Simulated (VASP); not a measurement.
# Al20SiCl4 in VASP: single point with PBE

Aim: the single point of Al20SiCl4 with PBE.

All numbers are computed with VASP 6.6.1; they aren't measurements. Logs are shortened: lines on timing, memory, paths and dates and some standing lists are left out, and cuts for length are marked.

### Step 1. The cell of the first run

The cell holds a slab with vacuum, 25 atoms: a = 5.728 Å, b = 5.728 Å, c = 21.100 Å, α = 90.00°, β = 90.00°, γ = 90.00°.

### Step 2. Single point, PBE

Input file INCAR:

```
SYSTEM = Al20SiCl4
  PREC = Accurate
  ENCUT = 400
  EDIFF = 1E-6
  ISMEAR = 0
  SIGMA = 0.15
  LREAL = .FALSE.
  LASPH = .TRUE.
  NELM = 120
  ALGO = Normal
  ISIF = 2
  LWAVE = .FALSE.
  LCHARG = .FALSE.
  GGA = PE
  NBANDS = 64
  GGA_COMPAT = .FALSE.
  NELMDL = -8
```

Input file KPOINTS:

```
Automatic mesh
0
G
  4 4 1
  0 0 0
```

Input file POSCAR:

```
Al20SiCl4
1.0
    5.7275650000      0.0000000000      0.0000000000
    0.0000000000      5.7275650000      0.0000000000
    0.0000000000      0.0000000000     21.1000000000
Al Si Cl
20 1 4
Direct
    0.0000000000      0.0000000000      0.0473933649
    0.4999999127      0.0000000000      0.0473933649
    0.0000000000      0.4999999127      0.0473933649
    0.4999999127      0.4999999127      0.0473933649
    0.2531573190      0.2494089548      0.1408499052
    0.7527540936      0.2493564019      0.1408127962
    0.2529815026      0.7496374114      0.1408039336
    0.7528007102      0.7497589290      0.1408112322
    0.0070139754     -0.0015739673      0.2357990047
    0.5071626424     -0.0012727922      0.2354810427
    0.0072402496      0.4988538759      0.2359947867
    0.5070337918      0.4986164277      0.2356772512
    0.2618543831      0.2468865914      0.3306054502
    0.7596952632      0.2469674286      0.3307048815
    0.2623116455      0.7487801535      0.3304247393
    0.7597223253      0.7483941256      0.3307908057
    0.0128489157     -0.0039164985      0.4236680569
    0.5131491306     -0.0017433237      0.4254409479
    0.0141557538      0.4986616477      0.4229895261
    0.5113059389      0.4966545120      0.4240846445
   -0.0928165809      0.4147244073      0.6303291943
    0.1140488148      0.2043046216      0.5761571564
    0.1149535623      0.6055747949      0.6888903791
   -0.2841818469      0.6381661317      0.5758736493
   -0.3163113819      0.2099342391      0.6804375355
```

Potentials or basis: VASP PAW PBE potentials, release 64 (Al, Si, Cl).

Started as:

```console
$ cat potpaw_PBE.64/Al/POTCAR potpaw_PBE.64/Si/POTCAR potpaw_PBE.64/Cl/POTCAR > POTCAR
$ mpirun -np 1 vasp_std > vasp.out
```

OUTCAR:

```text
SYSTEM = Al20SiCl4
   PREC = Accurate
   ENCUT = 400
   EDIFF = 1E-6
   ISMEAR = 0
   LREAL = .FALSE.
   LASPH = .TRUE.
   NELM = 120
   ISIF = 2
   GGA = PE
   NELMDL = -8

 ion  position               nearest neighbor table
   1  0.000  0.000  0.047-   6 2.82   8 2.82   5 2.83   7 2.84   2 2.86   3 2.86   3 2.86   2 2.86

   2  0.500  0.000  0.047-   5 2.82   7 2.82   6 2.83   8 2.83   1 2.86   4 2.86   1 2.86   4 2.86

   3  0.000  0.500  0.047-   8 2.82   6 2.82   7 2.83   5 2.84   1 2.86   4 2.86   1 2.86   4 2.86
[... 31 lines left out ...]
  19  0.014  0.499  0.423-  15 2.81  13 2.81  16 2.82  14 2.83  20 2.85  17 2.85  17 2.88  20 2.88

  20  0.511  0.497  0.424-  14 2.82  13 2.82  16 2.82  15 2.83  19 2.85  18 2.85  18 2.87  19 2.88

  21  0.907  0.415  0.630-  25 2.03  23 2.03  24 2.04  22 2.04
  22  0.114  0.204  0.576-  21 2.04
  23  0.115  0.606  0.689-  21 2.03
  24  0.716  0.638  0.576-  21 2.04
  25  0.684  0.210  0.680-  21 2.03

  LATTYP: Found a simple tetragonal cell.
 ALAT       =     5.7275650000
 C/A-ratio  =     3.6839389863

  Lattice vectors:

 A1 = (   5.7275650000,   0.0000000000,   0.0000000000)
 A2 = (   0.0000000000,   5.7275650000,   0.0000000000)
 A3 = (   0.0000000000,   0.0000000000,  21.1000000000)

Analysis of symmetry for initial positions (statically):
=====================================================================
 Subroutine PRICEL returns:
 Original cell was already a primitive cell.

 Routine SETGRP: Setting up the symmetry group for a
 simple tetragonal supercell.

 Subroutine GETGRP returns: Found  1 space group operations
 (whereof  1 operations were pure point group operations)
 out of a pool of 16 trial point group operations.

The static configuration has the point symmetry C_1 .

Analysis of symmetry for dynamics (positions and initial velocities):
=====================================================================
 Subroutine PRICEL returns:
 Original cell was already a primitive cell.

 Routine SETGRP: Setting up the symmetry group for a
 simple tetragonal supercell.

 Subroutine GETGRP returns: Found  1 space group operations
 (whereof  1 operations were pure point group operations)
 out of a pool of 16 trial point group operations.

The dynamic configuration has the point symmetry C_1 .

 Subroutine INISYM returns: Found  1 space group operations
 (whereof  1 operations are pure point group operations),
[... 131 lines left out ...]
   IBRION =     -1    ionic relax: 0-MD 1-quasi-New 2-CG
   NFREE  =      0    steps in history (QN), initial steepest desc. (CG)
   ISIF   =      2    stress and relaxation
   ISYM   =      2    0-nonsym 1-usesym 2-fastsym
   POTIM  = 0.5000    time-step for ionic-motion
   TEBEG  =    0.0;   TEEND  =   0.0 temperature during run
   PSTRESS=    0.0 pullay stress
   NELECT =      92.0000    total number of electrons
   NUPDOWN=      -1.0000    fix difference up-down
   EMIN   =  10.00;   EMAX   =-10.00  energy-range for DOS
   EFERMI =   0.00;   METHOD = LEGACY
   ISMEAR =     0;   SIGMA  =   0.15  broadening in eV -4-tet -1-fermi 0-gaus
   EFERMI_NEDOS =   21; number of points for ismear=-14 and -15
   IALGO  =     38    algorithm
   IMIX   =      4    mixing-type and parameters
     AMIX     =   0.40;   BMIX     =  1.00
     AMIX_MAG =   1.60;   BMIX_MAG =  1.00
  volume/ion in A,a.u.               =      27.69       186.84
  Fermi-wavevector in a.u.,A,eV,Ry     =   0.835468  1.578806  9.496964  0.698007
  Thomas-Fermi vector in A             =   1.949032
   LORBIT       =      0    0 simple, 1 ext, 2 COOP (PROOUT), +10 PAW based schemes
   GGA     = PE    functional components
   LHFCALC =     F    Hartree Fock is set to
   AEXX    =    0.0000 exact exchange contribution
   IVDW    =     0    specifies the selected vdW correction
   LEPSILON=     F    determine dielectric tensor
   LRPA    =     F    only Hartree local field effects (RPA)
 non-spin polarized calculation
 Gauss-broadening in eV      SIGMA  =   0.15
  energy-cutoff  :      400.00
  volume of cell :      692.19
 maximum number of plane-waves:     12620
 NGX is ok and might be reduce to    40
   NGX = 19   NGY = 19   NGZ = 69

 number of electron      91.9999999 magnetization

 Free energy of the ion-electron system (eV)
  ---------------------------------------------------
  ext. energy  EPLUGINS =         0.00000000
  ---------------------------------------------------
  free energy    TOTEN  =       -89.84802029 eV

  energy without entropy =      -89.70171045  energy(sigma->0) =      -89.77486537

 E-fermi :   3.1528     XC(G=0):  -7.2797

 val. band max:        3.1302005913   @ k =   0.5000   0.2500   0.0000
 cond. band min:       3.1603895755   @ k =   0.0000   0.0000   0.0000
 fundamental gap:      0.0301889842
 Fermi energy:         3.1527649697

 k-point     1 :       0.0000    0.0000    0.0000
  band No.  band energies     occupation
      1     -15.2737      2.00000
      2     -14.1130      2.00000
      3     -14.0594      2.00000
      4     -14.0275      2.00000
      5      -7.7598      2.00000
      6      -6.8547      2.00000
[... 599 lines left out ...]
     57       4.8187      0.00000
     58       4.8242      0.00000
 [bands above 58 left out]

------------------------ aborting loop because EDIFF is reached ----------------------------------------

  FORCE on cell =-STRESS in cart. coord.  units (eV):
  Direction    XX          YY          ZZ          XY          YZ          ZX
  --------------------------------------------------------------------------------------
  -------------------------------------------------------------------------------------
  Total       -4.7995973     -4.7075039      5.7169467      0.1006315      0.0778966     -0.2629753
  in kB      -11.1094581    -10.8962928     13.2328142      0.2329282      0.1803044     -0.6086997
  external PRESSURE =      -2.9243122 kB  Pullay stress =       0.0000000 kB

 VOLUME and BASIS-vectors are now :
 -----------------------------------------------------------------------------
  energy-cutoff  :      400.00
  volume of cell :      692.19
      direct lattice vectors                 reciprocal lattice vectors
     5.727565000  0.000000000  0.000000000     0.174594265  0.000000000  0.000000000
     0.000000000  5.727565000  0.000000000     0.000000000  0.174594265  0.000000000
     0.000000000  0.000000000 21.100000000     0.000000000  0.000000000  0.047393365

 POSITION                                       TOTAL-FORCE (eV/Angst)
 -----------------------------------------------------------------------------------
      0.00000      0.00000      1.00000         0.018171     -0.009202     -0.106917
      2.86378      0.00000      1.00000         0.006225     -0.002477     -0.138025
      0.00000      2.86378      1.00000         0.022561      0.006769     -0.086190
      2.86378      2.86378      1.00000         0.001596     -0.000269     -0.109976
      1.44997      1.42851      2.97193        -0.000670     -0.000572      0.000031
      4.31145      1.42821      2.97115        -0.001339     -0.000354     -0.000030
[... 17 lines left out ...]
      4.09990      3.65514     12.15093         0.067834     -0.066528      0.106280
      3.91587      1.20241     14.35723         0.030882      0.011250      0.100375
 -----------------------------------------------------------------------------------
    total drift:                                0.000464      0.000061     -0.000296

  FREE ENERGIE OF THE ION-ELECTRON SYSTEM (eV)
  ---------------------------------------------------
  free  energy   TOTEN  =       -89.8480202930 eV

  energy  without entropy=      -89.7017104491  energy(sigma->0) =      -89.77486537
```

It took 16 min on 1 thread of Oxide Virtual Turin-like, shared host; peak memory 0.58 GiB.

What came out:

| Quantity | Value |
| --- | --- |
| Free energy | -89.8480 eV |
| Largest force | 0.153 eV/Å |
| Band gap on the k mesh | zero (bands 46 and 47 overlap by 0.62 eV) |

Forces on the atoms (eV/Å):
```
Al   0.018 -0.009 -0.107
Al   0.006 -0.002 -0.138
Al   0.023  0.007 -0.086
Al   0.002  0.000 -0.110
Al  -0.001 -0.001  0.000
Al  -0.001  0.000  0.000
Al  -0.001  0.000  0.001
Al  -0.001  0.000  0.000
Al  -0.003  0.000 -0.005
Al  -0.001  0.001 -0.003
Al  -0.002  0.000 -0.006
Al  -0.002 -0.001 -0.003
Al  -0.004  0.000 -0.007
Al  -0.003 -0.003 -0.001
Al  -0.009 -0.002 -0.018
Al  -0.004  0.002 -0.012
Al  -0.009 -0.005 -0.002
Al  -0.015 -0.007 -0.004
Al  -0.002  0.005 -0.008
Al  -0.006  0.004 -0.007
Si  -0.007 -0.018  0.131
Cl  -0.043  0.097  0.110
Cl  -0.033 -0.010  0.070
Cl   0.068 -0.067  0.106
Cl   0.031  0.011  0.100
```

Caveat: there is no dipole correction, which matters where the two faces differ.

The gap in the log of VASP goes by the Fermi energy; the results here count the filled bands.